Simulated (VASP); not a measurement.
# Ni in VASP: a series of runs

Runs on Ni. Level: LDA. Tasks: single point.

Everything below comes from runs of VASP 6.6.1. Logs are shortened: lines on timing, memory, paths and dates and some standing lists are left out, and cuts for length are marked.

### Step 1. The cell of the first run

The typed cell holds 3 atoms: a = 4.121 Å, b = 4.121 Å, c = 2.426 Å, α = 73.54°, β = 124.53°, γ = 120.00°.

### Step 2. Single point, LDA, collinear spin, ferromagnetic start

Contents of INCAR:

```
PREC = Accurate
ENCUT = 520
EDIFF = 1E-6
ISMEAR = 0
SIGMA = 0.1
LREAL = F
LASPH = T
NELM = 150
ALGO = Normal
ISIF = 2
LWAVE = F
LCHARG = T
ISPIN = 2
MAGMOM = 0.7 0.7 0.7
LORBIT = 11
LMAXMIX = 4
GGA = CA
LELF = T
LVHAR = T
NBANDS = 26
```

Contents of KPOINTS:

```
regular mesh
0
Gamma
  9 9 17
```

Contents of POSCAR:

```
Ni
1.0
    4.1210457421      0.0000000000     -0.0013638412
   -2.0605228711      3.5689304983      0.0006819206
   -1.3743500035      0.0000000000      1.9991414273
Ni
3
Direct
    0.3333333333      0.6666666667      0.0000000000
    0.0000000000      0.0000000000      0.0000000000
    0.6666666667      0.3333333333      0.0000000000
```

Potentials or basis: VASP PAW LDA potentials, release 64 (Ni).

The run is started by

```bash
> cat potpaw_LDA.64/Ni/POTCAR > POTCAR
> mpirun -np 1 vasp_std > vasp.out
```

OUTCAR:

```text
PREC = Accurate
   ENCUT = 520
   EDIFF = 1E-6
   ISMEAR = 0
   LREAL = F
   LASPH = T
   NELM = 150
   ISIF = 2
   ISPIN = 2
   LORBIT = 11
   GGA = CA

 ion  position               nearest neighbor table
   1  0.333  0.667  0.000-   3 2.38   2 2.38   3 2.38   2 2.38   2 2.38   3 2.38   2 2.42   2 2.42
                             3 2.42   3 2.42
   2  0.000  0.000  0.000-   1 2.38   3 2.38   3 2.38   1 2.38   3 2.38   1 2.38   1 2.42   3 2.42
                             3 2.42   1 2.42
   3  0.667  0.333  0.000-   1 2.38   2 2.38   1 2.38   2 2.38   2 2.38   1 2.38   2 2.42   2 2.42
                             1 2.42   1 2.42

  LATTYP: Found a base centered monoclinic cell.
 ALAT       =     4.1210459678
 B/A-ratio  =     1.7320508076
 C/A-ratio  =     0.5886819166
 COS(beta)  =    -0.5667847903

  Lattice vectors:

 A1 = (   2.0605228711,  -3.5689304983,  -0.0006819206)
 A2 = (   2.0605228710,   3.5689304983,  -0.0006819206)
 A3 = (  -1.3743500035,   0.0000000000,   1.9991414273)

Analysis of symmetry for initial positions (statically):
=====================================================================
 Subroutine PRICEL returns following result:

  LATTYP: Found a base centered monoclinic cell.
 ALAT       =     4.1210459672
 B/A-ratio  =     0.5773502693
 C/A-ratio  =     0.5886819167
 COS(beta)  =    -0.5667847903

  Lattice vectors:

 A1 = (   2.0605228709,  -1.1896434993,  -0.0006819206)
 A2 = (   2.0605228706,   1.1896434997,  -0.0006819206)
 A3 = (  -1.3743500035,   0.0000000000,   1.9991414273)

   3 primitive cells build up your supercell.

 Routine SETGRP: Setting up the symmetry group for a
 base centered monoclinic supercell.

 Subroutine GETGRP returns: Found  4 space group operations
 (whereof  4 operations were pure point group operations)
 out of a pool of  4 trial point group operations.

The static configuration has the point symmetry C_2h.

Analysis of symmetry for dynamics (positions and initial velocities):
=====================================================================
 Subroutine PRICEL returns following result:

  LATTYP: Found a base centered monoclinic cell.
 ALAT       =     4.1210459672
 B/A-ratio  =     0.5773502693
 C/A-ratio  =     0.5886819167
 COS(beta)  =    -0.5667847903

  Lattice vectors:

 A1 = (   2.0605228709,  -1.1896434993,  -0.0006819206)
 A2 = (   2.0605228706,   1.1896434997,  -0.0006819206)
 A3 = (  -1.3743500035,   0.0000000000,   1.9991414273)

   3 primitive cells build up your supercell.

 Routine SETGRP: Setting up the symmetry group for a
 base centered monoclinic supercell.

 Subroutine GETGRP returns: Found  4 space group operations
 (whereof  4 operations were pure point group operations)
 out of a pool of  4 trial point group operations.

The dynamic configuration has the point symmetry C_2h.

Analysis of structural, dynamic, and magnetic symmetry:
=====================================================================
 Subroutine PRICEL returns following result:

  LATTYP: Found a base centered monoclinic cell.
 ALAT       =     4.1210459672
 B/A-ratio  =     0.5773502693
 C/A-ratio  =     0.5886819167
 COS(beta)  =    -0.5667847903

  Lattice vectors:

 A1 = (   2.0605228709,  -1.1896434993,  -0.0006819206)
 A2 = (   2.0605228706,   1.1896434997,  -0.0006819206)
 A3 = (  -1.3743500035,   0.0000000000,   1.9991414273)

   3 primitive cells build up your supercell.

 Routine SETGRP: Setting up the symmetry group for a
 base centered monoclinic supercell.

 Subroutine GETGRP returns: Found  4 space group operations
 (whereof  4 operations were pure point group operations)
 out of a pool of  4 trial point group operations.

The overall configuration has the point symmetry C_2h.

 Subroutine INISYM returns: Found  4 space group operations
 (whereof  4 operations are pure point group operations),
 and found     3 'primitive' translations

----------------------------------------------------------------------------------------

                                     Primitive cell

  volume of cell :       9.7987

  direct lattice vectors                    reciprocal lattice vectors
     2.060522871 -1.189643499 -0.000681921     0.242712076 -0.420293979  0.166857301
     2.060522871  1.189643500 -0.000681921     0.242712076  0.420293979  0.166857301
    -1.374350004  0.000000000  1.999141427     0.000165581  0.000000000  0.500328568

  length of vectors
     2.379286999  2.379286999  2.425985239     0.513222700  0.513222700  0.500328595

  position of ions in fractional coordinates (direct lattice)
     1.000000000  1.000000000  1.000000000

  ion indices of the primitive-cell ions
   primitive index   ion index
                 1           1

----------------------------------------------------------------------------------------

 KPOINTS: regular mesh

Automatic generation of k-mesh.
 Grid dimensions read from file:
 generate k-points for:    9    9   17

 Generating k-lattice:

  Cartesian coordinates                     Fractional coordinates (reciprocal lattice)
     0.026968008  0.015566444  0.018539700     0.111111111  0.000000000  0.000000000
     0.000000000  0.031132887  0.000000000     0.000000000  0.111111111  0.000000000
     0.000009740  0.000000000  0.029431092    -0.000000000  0.000000000  0.058823529

  Length of vectors
     0.036239593  0.031132887  0.029431094

  Shift w.r.t. Gamma in fractional coordinates (k-lattice)
     0.000000000  0.000000000  0.000000000

 Subroutine IBZKPT returns following result:
 ===========================================

 Found    385 irreducible k-points:

 Following reciprocal coordinates:
            Coordinates               Weight
  0.000000  0.000000  0.000000      1.000000
  0.111111  0.000000  0.000000      4.000000
  0.222222  0.000000  0.000000      4.000000
  0.333333  0.000000  0.000000      4.000000
  0.444444  0.000000  0.000000      4.000000
  0.000000  0.111111  0.000000      2.000000
[... 16 lines left out ...]
  0.333333  0.333333  0.000000      2.000000
  0.000000  0.444444  0.000000      2.000000
 [... further k-points ...]
   k-points           NKPTS =    385   k-points in BZ     NKDIM =    385   number of bands    NBANDS=     26
   number of dos      NEDOS =    301   number of ions     NIONS =      3
   total plane-waves  NPLWV =  18432
   dimension x,y,z NGX =    32 NGY =   32 NGZ =   18
   dimension x,y,z NGXF=    64 NGYF=   64 NGZF=   36
   ions per type =               3
   NGX,Y,Z   is equivalent  to a cutoff of  12.91, 12.91, 12.33 a.u.
   NGXF,Y,Z  is equivalent  to a cutoff of  25.82, 25.82, 24.67 a.u.
 SYSTEM =  unknown system
   PREC   = accura    normal or accurate (medium, high low for compatibility)
   ISTART =      0    job   : 0-new  1-cont  2-samecut
   ICHARG =      2    charge: 1-file 2-atom 10-const
   ISPIN  =      2    spin polarized calculation?
   LNONCOLLINEAR =      F non collinear calculations
   LSORBIT =      F    spin-orbit coupling
   LASPH  =      T    aspherical Exc in radial PAW
   ENCUT  =  520.0 eV  38.22 Ry    6.18 a.u.   7.66  7.66  4.51*2*pi/ulx,y,z
   NELM   =    150;   NELMIN=  2; NELMDL= -5     # of ELM steps
   EDIFF  = 0.1E-05   stopping-criterion for ELM
   LREAL  =      F    real-space projection
   EDIFFG = 0.1E-04   stopping-criterion for IOM
   NSW    =      0    number of steps for IOM
   IBRION =     -1    ionic relax: 0-MD 1-quasi-New 2-CG
   NFREE  =      0    steps in history (QN), initial steepest desc. (CG)
   ISIF   =      2    stress and relaxation
   ISYM   =      2    0-nonsym 1-usesym 2-fastsym
   POTIM  = 0.5000    time-step for ionic-motion
   TEBEG  =    0.0;   TEEND  =   0.0 temperature during run
   PSTRESS=    0.0 pullay stress
   NELECT =      30.0000    total number of electrons
   NUPDOWN=      -1.0000    fix difference up-down
   EMIN   =  10.00;   EMAX   =-10.00  energy-range for DOS
   EFERMI =   0.00;   METHOD = LEGACY
   ISMEAR =     0;   SIGMA  =   0.10  broadening in eV -4-tet -1-fermi 0-gaus
   EFERMI_NEDOS =   21; number of points for ismear=-14 and -15
   IALGO  =     38    algorithm
   IMIX   =      4    mixing-type and parameters
     AMIX     =   0.40;   BMIX     =  1.00
     AMIX_MAG =   1.60;   BMIX_MAG =  1.00
  volume/ion in A,a.u.               =       9.80        66.12
  Fermi-wavevector in a.u.,A,eV,Ry     =   1.648233  3.114708 36.962550  2.716671
  Thomas-Fermi vector in A             =   2.737557
   LORBIT       =     11    0 simple, 1 ext, 2 COOP (PROOUT), +10 PAW based schemes
   GGA     = CA    functional components
   LHFCALC =     F    Hartree Fock is set to
   AEXX    =    0.0000 exact exchange contribution
   IVDW    =     0    specifies the selected vdW correction
   LEPSILON=     F    determine dielectric tensor
   LRPA    =     F    only Hartree local field effects (RPA)
 spin polarized calculation
 Gauss-broadening in eV      SIGMA  =   0.10
  energy-cutoff  :      520.00
  volume of cell :       29.40
 maximum number of plane-waves:       810
   NGX = 15   NGY = 15   NGZ =  9

 number of electron      29.9999997 magnetization       1.6538103

 Free energy of the ion-electron system (eV)
  ---------------------------------------------------
  ext. energy  EPLUGINS =         0.00000000
  ---------------------------------------------------
  free energy    TOTEN  =       -19.71962100 eV

  energy without entropy =      -19.69276027  energy(sigma->0) =      -19.70619063

 E-fermi :  10.6021     XC(G=0): -14.2429

 val. band max:       10.6018018935   @ k =   0.4444   0.1111   0.4706
 cond. band min:      10.6022540579   @ k =  -0.2222   0.3333   0.3529
 fundamental gap:      0.0004521644
 Fermi energy:        10.6021242767

 spin component 1

 k-point     1 :       0.0000    0.0000    0.0000
  band No.  band energies     occupation
      1       0.8745      1.00000
      2       6.5703      1.00000
      3       6.5703      1.00000
      4       6.7837      1.00000
      5       6.7837      1.00000
      6       7.7493      1.00000
[... 18 lines left out ...]
     25      33.7513      0.00000
     26      33.7513      0.00000

 k-point     2 :       0.1111    0.0000    0.0000
  band No.  band energies     occupation
      1       1.0882      1.00000
      2       6.3692      1.00000
      3       6.4636      1.00000
      4       6.7085      1.00000
      5       7.0255      1.00000
      6       7.7215      1.00000
[... 18 lines left out ...]
     25      33.5836      0.00000
[... 608 lines left out ...]
     25      34.4281      0.00000
     26      34.4281      0.00000

 k-point    24 :       0.0000    0.4444    0.0000
  band No.  band energies     occupation
      1       3.2131      1.00000
      2       4.3136      1.00000
      3       5.3595      1.00000
      4       5.9164      1.00000
      5       7.2734      1.00000
      6       7.4434      1.00000
[... 18 lines left out ...]
     25      30.2473      0.00000
     26      31.9767      0.00000

 [... further k-points ...]

 spin component 2

 k-point     1 :       0.0000    0.0000    0.0000
  band No.  band energies     occupation
      1       0.9165      1.00000
      2       7.0046      1.00000
      3       7.0046      1.00000
      4       7.1290      1.00000
      5       7.1290      1.00000
      6       8.2195      1.00000
[... 18 lines left out ...]
     25      33.8669      0.00000
     26      33.8670      0.00000

 k-point     2 :       0.1111    0.0000    0.0000
  band No.  band energies     occupation
      1       1.1304      1.00000
      2       6.7753      1.00000
      3       6.8705      1.00000
      4       7.0857      1.00000
      5       7.3799      1.00000
      6       8.1896      1.00000
[... 18 lines left out ...]
     25      33.7083      0.00000
[... 608 lines left out ...]
     25      34.4246      0.00000
     26      34.4246      0.00000

 k-point    24 :       0.0000    0.4444    0.0000
  band No.  band energies     occupation
      1       3.2692      1.00000
      2       4.3942      1.00000
      3       5.6789      1.00000
      4       6.3842      1.00000
      5       7.7817      1.00000
      6       7.9685      1.00000
[... 18 lines left out ...]
     25      30.3531      0.00000
     26      32.1937      0.00000

 [... further k-points ...]

------------------------ aborting loop because EDIFF is reached ----------------------------------------

  FORCE on cell =-STRESS in cart. coord.  units (eV):
  Direction    XX          YY          ZZ          XY          YZ          ZX
  --------------------------------------------------------------------------------------
  -------------------------------------------------------------------------------------
  Total        1.7292162      1.7395839     -0.0382679     -0.0000000      0.0000000      0.0108423
  in kB       94.2474618     94.8125287     -2.0857151     -0.0000000      0.0000000      0.5909379
  external PRESSURE =      62.3247585 kB  Pullay stress =       0.0000000 kB

 VOLUME and BASIS-vectors are now :
 -----------------------------------------------------------------------------
  energy-cutoff  :      520.00
  volume of cell :       29.40
      direct lattice vectors                 reciprocal lattice vectors
     4.121045742  0.000000000 -0.001363841     0.242712076  0.140097993  0.166857301
    -2.060522871  3.568930498  0.000681921     0.000000000  0.280195986  0.000000000
    -1.374350004  0.000000000  1.999141427     0.000165581  0.000000000  0.500328568

 POSITION                                       TOTAL-FORCE (eV/Angst)
 -----------------------------------------------------------------------------------
     -0.00000      2.37929      0.00000         0.000000     -0.000000      0.000000
      0.00000      0.00000      0.00000         0.000000      0.000000      0.000000
      2.06052      1.18964     -0.00068        -0.000000      0.000000     -0.000000
 -----------------------------------------------------------------------------------
    total drift:                                0.000000      0.000000     -0.000000

  FREE ENERGIE OF THE ION-ELECTRON SYSTEM (eV)
  ---------------------------------------------------
  free  energy   TOTEN  =       -19.7196209976 eV

  energy  without entropy=      -19.6927602654  energy(sigma->0) =      -19.70619063

 total charge

# of ion       s       p       d       tot
------------------------------------------
    1        0.546   0.596   8.385   9.527
    2        0.546   0.596   8.385   9.527
    3        0.546   0.596   8.385   9.527
--------------------------------------------------
tot          1.639   1.787  25.156  28.582

 magnetization (x)

# of ion       s       p       d       tot
------------------------------------------
    1       -0.005  -0.019   0.575   0.550
    2       -0.005  -0.019   0.575   0.550
    3       -0.005  -0.019   0.575   0.550
--------------------------------------------------
tot         -0.016  -0.057   1.724   1.650
```

It took 4 min on 1 thread of AMD EPYC 9R45 (Zen 5), shared host; peak memory 0.42 GiB.

Results:

* Free energy: -19.7196 eV
* Pressure: 6.2 GPa
* Net moment: 1.65 μB per cell
* Site moments: Ni +0.55 μB
* Valence electrons inside the program's atomic spheres: Ni 9.53

Caveat: the stress differs along the axes, from -0 to 9 GPa.

(Continued in part 2 of 2.)
